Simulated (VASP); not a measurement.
# HoMoN2 (P4/mmm) in VASP: further runs

The runs below take HoMoN2 through single point, with PBE.

Everything below comes from runs of VASP 6.6.1. Logs are shortened: lines on timing, memory, paths and dates and some standing lists are left out, and cuts for length are marked.

**1. The cell of the first run**

Symmetry: P4/mmm, No. 123, tetragonal system. The conventional cell has a = 3.978 Å, b = 3.978 Å, c = 3.242 Å, α = 90.00°, β = 90.00°, γ = 90.00°. Ho (site symmetry 4/mmm) has 8 N at 2.57 Å and 2 Ho at 3.24 Å and 8 Mo at 3.25 Å within 3.4 Å. Mo (site symmetry 4/mmm) has 4 N at 1.99 Å within 2.6 Å. N (site symmetry mmm) has 2 Mo at 1.99 Å and 4 Ho at 2.57 Å within 2.6 Å.

The cell was generated, and may not be a known phase.

**2. Single point, PBE, collinear spin**

INCAR

```
PREC     = Accurate       # precision mode
ENCUT    = 600            # plane-wave cutoff, eV
EDIFF    = 1E-6           # SCF threshold, eV
ISMEAR   = 0              # smearing method
SIGMA    = 0.1            # smearing width, eV
LREAL    = F              # projectors in reciprocal space
LASPH    = T              # aspherical terms in the spheres
NELM     = 200            # most SCF steps
ALGO     = Normal         # electronic algorithm
ISIF     = 2              # what is computed and relaxed
LWAVE    = F              # write WAVECAR
LCHARG   = F              # write CHGCAR
ISPIN    = 2              # spin polarisation
MAGMOM   = 0 1 0 0        # initial moments
LORBIT   = 11             # projections on sites
LMAXMIX  = 6              # l up to which the mixer works
GGA      = PE             # functional
NBANDS   = 28             # bands
GGA_COMPAT= F
```

KPOINTS

```
regular mesh
0
Gamma
  4 4 6
```

POSCAR

```
HoMoN2
1.0
    3.9776252561      0.0000000000      0.0000000000
    0.0000000000      3.9776252561      0.0000000000
    0.0000000000      0.0000000000      3.2423325966
Ho Mo N
1 1 2
Direct
    0.5000000000      0.5000000000      0.0000000000
    0.0000000000      0.0000000000      0.5000000000
    0.5000000000      0.0000000000      0.5000000000
    0.0000000000      0.5000000000      0.5000000000
```

Potentials or basis: VASP PAW PBE potentials, release 64 (Ho_3, Mo_sv, N), 4f in core.

Started as:

```sh
> cat potpaw_PBE.64/Ho_3/POTCAR potpaw_PBE.64/Mo_sv/POTCAR potpaw_PBE.64/N/POTCAR > POTCAR
> mpirun -np 1 vasp_std > vasp.out
```

OUTCAR:

```text
PREC = Accurate
   ENCUT = 600
   EDIFF = 1E-6
   ISMEAR = 0
   LREAL = F
   LASPH = T
   NELM = 200
   ISIF = 2
   ISPIN = 2
   LORBIT = 11
   GGA = PE

 ion  position               nearest neighbor table
   1  0.500  0.500  0.000-   3 2.57   4 2.57   3 2.57   4 2.57   3 2.57   3 2.57   4 2.57   4 2.57
                             2 3.25   2 3.25   2 3.25   2 3.25   2 3.25   2 3.25   2 3.25   2 3.25
   2  0.000  0.000  0.500-   3 1.99   4 1.99   4 1.99   3 1.99   1 3.25   1 3.25   1 3.25   1 3.25
                             1 3.25   1 3.25   1 3.25   1 3.25
   3  0.500  0.000  0.500-   2 1.99   2 1.99   1 2.57   1 2.57   1 2.57   1 2.57
   4  0.000  0.500  0.500-   2 1.99   2 1.99   1 2.57   1 2.57   1 2.57   1 2.57

  LATTYP: Found a simple tetragonal cell.
 ALAT       =     3.9776252561
 C/A-ratio  =     0.8151428020

  Lattice vectors:

 A1 = (   3.9776252561,   0.0000000000,   0.0000000000)
 A2 = (   0.0000000000,   3.9776252561,   0.0000000000)
 A3 = (   0.0000000000,   0.0000000000,   3.2423325966)

Analysis of symmetry for initial positions (statically):
=====================================================================
 Subroutine PRICEL returns:
 Original cell was already a primitive cell.

 Routine SETGRP: Setting up the symmetry group for a
 simple tetragonal supercell.

 Subroutine GETGRP returns: Found 16 space group operations
 (whereof 16 operations were pure point group operations)
 out of a pool of 16 trial point group operations.

The static configuration has the point symmetry D_4h.

Analysis of symmetry for dynamics (positions and initial velocities):
=====================================================================
 Subroutine PRICEL returns:
 Original cell was already a primitive cell.

 Routine SETGRP: Setting up the symmetry group for a
 simple tetragonal supercell.

 Subroutine GETGRP returns: Found 16 space group operations
 (whereof 16 operations were pure point group operations)
 out of a pool of 16 trial point group operations.

The dynamic configuration has the point symmetry D_4h.

Analysis of structural, dynamic, and magnetic symmetry:
=====================================================================
 Subroutine PRICEL returns:
 Original cell was already a primitive cell.

 Routine SETGRP: Setting up the symmetry group for a
 simple tetragonal supercell.

 Subroutine GETGRP returns: Found 16 space group operations
 (whereof 16 operations were pure point group operations)
 out of a pool of 16 trial point group operations.

The overall configuration has the point symmetry D_4h.

 Subroutine INISYM returns: Found 16 space group operations
 (whereof 16 operations are pure point group operations),
 and found     1 'primitive' translations

----------------------------------------------------------------------------------------

                                     Primitive cell

  volume of cell :      51.2986

  direct lattice vectors                    reciprocal lattice vectors
     3.977625256  0.000000000  0.000000000     0.251406288  0.000000000  0.000000000
     0.000000000  3.977625256  0.000000000     0.000000000  0.251406288  0.000000000
     0.000000000  0.000000000  3.242332597     0.000000000  0.000000000  0.308419932

  length of vectors
     3.977625256  3.977625256  3.242332597     0.251406288  0.251406288  0.308419932

  position of ions in fractional coordinates (direct lattice)
     0.500000000  0.500000000  0.000000000
     0.000000000  0.000000000  0.500000000
     0.500000000  0.000000000  0.500000000
     0.000000000  0.500000000  0.500000000

  ion indices of the primitive-cell ions
   primitive index   ion index
                 1           1
                 2           2
                 3           3
                 4           4

----------------------------------------------------------------------------------------

 KPOINTS: regular mesh

Automatic generation of k-mesh.
 Grid dimensions read from file:
 generate k-points for:    4    4    6

 Generating k-lattice:

[... 43 lines left out ...]
   LHFCALC =     F    Hartree Fock is set to
   AEXX    =    0.0000 exact exchange contribution
   IVDW    =     0    specifies the selected vdW correction
   LEPSILON=     F    determine dielectric tensor
   LRPA    =     F    only Hartree local field effects (RPA)
 spin polarized calculation
 Gauss-broadening in eV      SIGMA  =   0.10
  energy-cutoff  :      600.00
  volume of cell :       51.30
 maximum number of plane-waves:      1744
 NGX is ok and might be reduce to    32
   NGX = 15   NGY = 15   NGZ = 13

 number of electron      33.0000004 magnetization      -0.0243931

 number of electron      33.0000004 magnetization       0.0001739

 Free energy of the ion-electron system (eV)
  ---------------------------------------------------
  ext. energy  EPLUGINS =         0.00000000
  ---------------------------------------------------
  free energy    TOTEN  =       -36.34219207 eV

  energy without entropy =      -36.33678883  energy(sigma->0) =      -36.33949045

 E-fermi :   8.0047     XC(G=0): -12.2301

 val. band max:        7.8409311062   @ k =   0.5000   0.0000   0.0000
 cond. band min:       8.0214386164   @ k =   0.2500   0.2500   0.0000
 fundamental gap:      0.1805075102
 Fermi energy:         8.0046843726

 spin component 1

 k-point     1 :       0.0000    0.0000    0.0000
  band No.  band energies     occupation
      1     -53.6913      1.00000
      2     -28.0195      1.00000
      3     -28.0195      1.00000
      4     -27.4368      1.00000
      5     -16.1183      1.00000
      6     -16.1183      1.00000
[... 733 lines left out ...]
     27      17.9907      0.00000
     28      20.1097      0.00000
 Fermi energy:         8.0046843726

 spin component 2

 k-point     1 :       0.0000    0.0000    0.0000
  band No.  band energies     occupation
      1     -53.6911      1.00000
      2     -28.0194      1.00000
      3     -28.0194      1.00000
      4     -27.4367      1.00000
      5     -16.1184      1.00000
      6     -16.1184      1.00000
[... 733 lines left out ...]
     27      17.9908      0.00000
     28      20.1082      0.00000

------------------------ aborting loop because EDIFF is reached ----------------------------------------

  FORCE on cell =-STRESS in cart. coord.  units (eV):
  Direction    XX          YY          ZZ          XY          YZ          ZX
  --------------------------------------------------------------------------------------
  -------------------------------------------------------------------------------------
  Total        0.3936298      0.3936298      0.0627189      0.0000000      0.0000000     -0.0000000
  in kB       12.2940027     12.2940027      1.9588622      0.0000000      0.0000000     -0.0000000
  external PRESSURE =       8.8489559 kB  Pullay stress =       0.0000000 kB

 VOLUME and BASIS-vectors are now :
 -----------------------------------------------------------------------------
  energy-cutoff  :      600.00
  volume of cell :       51.30
      direct lattice vectors                 reciprocal lattice vectors
     3.977625256  0.000000000  0.000000000     0.251406288  0.000000000  0.000000000
     0.000000000  3.977625256  0.000000000     0.000000000  0.251406288  0.000000000
     0.000000000  0.000000000  3.242332597     0.000000000  0.000000000  0.308419932

 POSITION                                       TOTAL-FORCE (eV/Angst)
 -----------------------------------------------------------------------------------
      1.98881      1.98881      0.00000         0.000000      0.000000      0.000000
      0.00000      0.00000      1.62117         0.000000      0.000000      0.000000
      1.98881      0.00000      1.62117         0.000000      0.000000      0.000000
      0.00000      1.98881      1.62117         0.000000      0.000000      0.000000
 -----------------------------------------------------------------------------------
    total drift:                                0.000000     -0.000000     -0.000000

  FREE ENERGIE OF THE ION-ELECTRON SYSTEM (eV)
  ---------------------------------------------------
  free  energy   TOTEN  =       -36.3421920733 eV

  energy  without entropy=      -36.3367888251  energy(sigma->0) =      -36.33949045

 total charge

# of ion       s       p       d       tot
------------------------------------------
    1        0.301   6.735   1.262   8.299
    2        2.348   6.301   3.896  12.546
    3        1.258   2.456   0.000   3.714
    4        1.258   2.456   0.000   3.714
--------------------------------------------------
tot          5.166  17.948   5.158  28.272

 magnetization (x)

# of ion       s       p       d       tot
------------------------------------------
    1        0.000   0.000   0.000   0.000
    2       -0.000  -0.000  -0.000  -0.000
    3        0.000   0.000   0.000   0.000
    4        0.000   0.000   0.000   0.000
--------------------------------------------------
tot          0.000   0.000  -0.000  -0.000
```

It took 66 s on 1 thread of AMD EPYC 7R13 (Zen 3), shared host; peak memory 0.21 GiB.

What came out:

```
Free energy                                           : -36.3422 eV
Pressure                                              : 0.9 GPa
Net moment                                            : 0.00 μB per cell
Valence electrons inside the program's atomic spheres : Ho 8.30; Mo 12.55; N 3.71
```

Caveat: the k points lie up to 0.39 Å⁻¹ apart; the magnetic or orbital state may not be the lowest; the moments typed at the start vanished in this run; spin-orbit coupling is left out, which moves the levels of the heavy elements; the 4f electrons are frozen in the core, so they carry no moment and show no levels. With open d or f shells a metallic result of PBE can be an artefact of self-interaction; +U or a hybrid may open a gap.

**3. Single point, PBE (12.40 Å³/atom)**

This run uses another cell than the first one, of 12.40 Å³/atom.

INCAR

```
SYSTEM = HoMoN2
ALGO = Normal
EDIFF = 1E-6
ENCUT = 600
GGA = PE
GGA_COMPAT = .FALSE.
ISIF = 2
ISMEAR = 0
LASPH = .TRUE.
LCHARG = .FALSE.
LMAXMIX = 6
LREAL = .FALSE.
LWAVE = .FALSE.
NBANDS = 24
NELM = 200
PREC = Accurate
SIGMA = 0.1
```

KPOINTS

```
k-points
0
G
  10 10 12
  0 0 0
```

POSCAR

```
HoMoN2
1.0
    3.9667029226      0.0000000000      0.0000000000
    0.0000000000      3.9667029226      0.0000000000
    0.0000000000      0.0000000000      3.1520777650
Ho Mo N
1 1 2
Direct
    0.5000000000      0.5000000000      0.0000000000
    0.0000000000      0.0000000000      0.5000000000
    0.5000000000      0.0000000000      0.5000000000
    0.0000000000      0.5000000000      0.5000000000
```

Potentials or basis: VASP PAW PBE potentials, release 64 (Ho_3, Mo_sv, N), 4f in core.

Started as:

```sh
> cat potpaw_PBE.64/Ho_3/POTCAR potpaw_PBE.64/Mo_sv/POTCAR potpaw_PBE.64/N/POTCAR > POTCAR
> mpirun -np 1 vasp_std > vasp.out
```

Run time: 4.6 min. Hardware: 1 thread of AMD EPYC 7R43 (Zen 3), shared host; peak memory 0.31 GiB.

The run converged. Its results:

```yaml
Free_energy: -36.3209 eV
Pressure: 6.2 GPa
Band_gap_on_the_k_mesh: zero (an odd number of electrons rules out a gap without spin polarisation)
```

Stress tensor (GPa, compression positive):
```
6.26 0.00 0.00
0.00 6.26 0.00
0.00 0.00 6.05
```

Levels at points of the mesh, in eV from the Fermi level:
| k point | band 12 | band 13 | band 14 | band 15 | band 16 | band 17 | band 18 | band 19 | band 20 | band 21 |
| --- | --- | --- | --- | --- | --- | --- | --- | --- | --- | --- |
| (0.00, 0.00, 0.00) | -3.64 | -2.20 | -2.12 | -1.61 | -1.50 | -1.50 | -0.21 | -0.21 | 0.24 | 2.48 |
| (0.50, 0.00, 0.00) | -4.70 | -3.52 | -3.06 | -2.98 | -2.90 | 0.08 | 1.11 | 2.27 | 3.08 | 3.48 |
| (0.50, 0.50, 0.00) | -6.70 | -4.25 | -4.25 | -3.28 | -2.01 | 1.00 | 2.90 | 2.90 | 4.59 | 6.09 |
| (0.00, 0.00, 0.50) | -5.25 | -4.79 | -1.77 | -1.77 | -1.43 | -1.43 | -1.15 | 2.50 | 3.66 | 3.74 |
| (0.50, 0.00, 0.50) | -6.16 | -3.91 | -2.83 | -2.57 | -2.15 | 1.52 | 2.05 | 2.30 | 4.01 | 5.10 |
| (0.50, 0.50, 0.50) | -5.97 | -5.40 | -5.40 | -1.04 | -0.35 | 2.23 | 2.23 | 3.44 | 3.61 | 3.85 |

Caveat: the cell stands under pressure; spin-orbit coupling is left out, which moves the levels of the heavy elements; the 4f electrons are frozen in the core, so they carry no moment and show no levels; an odd number of electrons without spin polarisation forces a metal; a magnetic or distorted state may lie lower; the run has no spin polarisation. With open d or f shells a metallic result of PBE can be an artefact of self-interaction; +U or a hybrid may open a gap.

**4. Single point, PBE**

This run uses another cell than the first one, of 12.78 Å³/atom.

INCAR

```
  PREC = Accurate
  ENCUT = 600
  EDIFF = 1E-6
  ISMEAR = 0
  SIGMA = 0.1
  LREAL = False
  LASPH = True
  NELM = 200
  ALGO = Normal
  ISIF = 2
  LWAVE = False
  LCHARG = False
  GGA = PE
  NBANDS = 24
  GGA_COMPAT = False
  LMAXMIX = 6
```

KPOINTS

```
Automatic mesh
0
Gamma
  10 10 12
```

POSCAR

```
HoMoN2
1.0
    3.9891296825      0.0000000000      0.0000000000
    0.0000000000      3.9891296825      0.0000000000
    0.0000000000      0.0000000000      3.2131295153
Ho Mo N
1 1 2
Direct
    0.5000000000      0.5000000000      0.0000000000
    0.0000000000      0.0000000000      0.5000000000
    0.5000000000      0.0000000000      0.5000000000
    0.0000000000      0.5000000000      0.5000000000
```

Started as:

```sh
> cat potpaw_PBE.64/Ho_3/POTCAR potpaw_PBE.64/Mo_sv/POTCAR potpaw_PBE.64/N/POTCAR > POTCAR
> mpirun -np 1 vasp_std > vasp.out
```

It took 4.4 min on 1 thread of AMD EPYC 7R43 (Zen 3), shared host; peak memory 0.31 GiB.

It converged, with:

| Item | Value |
| --- | --- |
| Free energy | -36.3525 eV |
| Pressure | 0.2 GPa |
| Band gap on the k mesh | zero (an odd number of electrons rules out a gap without spin polarisation) |

Stress tensor (GPa, compression positive):
```
0.30 0.00 0.00
0.00 0.30 0.00
0.00 0.00 0.15
```

Levels at points of the mesh, in eV from the Fermi level:
| k point | band 14 | band 15 | band 16 | band 17 | band 18 | band 19 |
| --- | --- | --- | --- | --- | --- | --- |
| (0.00, 0.00, 0.00) | -2.00 | -1.63 | -1.46 | -1.46 | -0.27 | -0.27 |
| (0.50, 0.00, 0.00) | -3.00 | -2.91 | -2.85 | 0.02 | 1.17 | 2.25 |
| (0.50, 0.50, 0.00) | -4.24 | -3.15 | -1.87 | 1.08 | 2.80 | 2.80 |
| (0.00, 0.00, 0.50) | -1.67 | -1.67 | -1.42 | -1.42 | -1.12 | 2.29 |
| (0.50, 0.00, 0.50) | -2.82 | -2.44 | -2.15 | 1.54 | 2.02 | 2.12 |
| (0.50, 0.50, 0.50) | -5.28 | -0.97 | -0.37 | 2.23 | 2.23 | 3.32 |

Caveat: spin-orbit coupling is left out, which moves the levels of the heavy elements; the 4f electrons are frozen in the core, so they carry no moment and show no levels; an odd number of electrons without spin polarisation forces a metal; a magnetic or distorted state may lie lower; the run has no spin polarisation. With open d or f shells a metallic result of PBE can be an artefact of self-interaction; +U or a hybrid may open a gap.

**5. Single point, PBE**

This run uses another cell than the first one, of 12.78 Å³/atom.

INCAR

```
  PREC = Accurate
  ENCUT = 600
  EDIFF = 1E-6
  ISMEAR = 0
  SIGMA = 0.1
  LREAL = F
  LASPH = T
  NELM = 200
  ALGO = Normal
  ISIF = 2
  LWAVE = F
  LCHARG = F
  GGA = PE
  NBANDS = 24
  GGA_COMPAT = F
  LMAXMIX = 6
```

KPOINTS is that of step 4.

POSCAR

```
HoMoN2
1.0
    3.9889784487      0.0000000000      0.0000000000
    0.0000000000      3.9889784487      0.0000000000
    0.0000000000      0.0000000000      3.2130471304
Ho Mo N
1 1 2
Direct
    0.5000000000      0.5000000000      0.0000000000
    0.0000000000      0.0000000000      0.5000000000
    0.5000000000      0.0000000000      0.5000000000
    0.0000000000      0.5000000000      0.5000000000
```

Started as:

```sh
> cat potpaw_PBE.64/Ho_3/POTCAR potpaw_PBE.64/Mo_sv/POTCAR potpaw_PBE.64/N/POTCAR > POTCAR
> mpirun -np 1 vasp_std > vasp.out
```

It took 5.4 min on 1 thread of AMD EPYC 7R43 (Zen 3), shared host; peak memory 0.31 GiB.

It converged, with:

| Item | Value |
| --- | --- |
| Free energy | -36.3525 eV |
| Pressure | 0.3 GPa |
| Band gap on the k mesh | zero (an odd number of electrons rules out a gap without spin polarisation) |

Stress tensor (GPa, compression positive):
```
0.33 0.00 0.00
0.00 0.33 0.00
0.00 0.00 0.16
```

Levels at points of the mesh, in eV from the Fermi level:
```csv
k point,band 14,band 15,band 16,band 17,band 18,band 19
"(0.00, 0.00, 0.00)",-2.00,-1.63,-1.46,-1.46,-0.27,-0.27
"(0.50, 0.00, 0.00)",-3.00,-2.91,-2.85,0.02,1.17,2.25
"(0.50, 0.50, 0.00)",-4.24,-3.15,-1.87,1.08,2.80,2.80
"(0.00, 0.00, 0.50)",-1.67,-1.67,-1.42,-1.42,-1.12,2.29
"(0.50, 0.00, 0.50)",-2.82,-2.44,-2.15,1.54,2.02,2.12
"(0.50, 0.50, 0.50)",-5.28,-0.97,-0.37,2.23,2.23,3.32
```

Caveat: spin-orbit coupling is left out, which moves the levels of the heavy elements; the 4f electrons are frozen in the core, so they carry no moment and show no levels; an odd number of electrons without spin polarisation forces a metal; a magnetic or distorted state may lie lower; the run has no spin polarisation.

**6. The runs side by side**

```csv
spin,cell,k mesh,gap on the mesh (eV),pressure (GPa)
collinear,"a = 3.978, b = 3.978, c = 3.242 Å, 4 atoms",4 × 4 × 6,none,0.9
off,"a = 3.967, b = 3.967, c = 3.152 Å, 4 atoms",10 × 10 × 12,none,6.2
off,"a = 3.989, b = 3.989, c = 3.213 Å, 4 atoms",10 × 10 × 12,none,0.3
```

Alike in all rows: task single point; level PBE; potentials or basis VASP PAW PBE potentials, release 64 (Ho_3, Mo_sv, N), 4f in core; cutoff (eV) 600; smearing gaussian 0.1 eV.

Caveats: some runs use coarse meshes; spin-orbit coupling is left out, which moves the levels of the heavy elements; the 4f electrons are frozen in the core, so they carry no moment and show no levels; an odd number of electrons without spin polarisation forces a metal (at least some runs); a magnetic or distorted state may lie lower (at least some runs); the magnetic or orbital state may not be the lowest (at least some runs); the moments typed at the start vanished in this run (at least some runs); the cell stands under pressure (at least some runs).

Total energies depend on the potentials used, so only differences within one code and one set of settings carry meaning.

The gap in the log of VASP goes by the Fermi energy; the results here count the filled bands.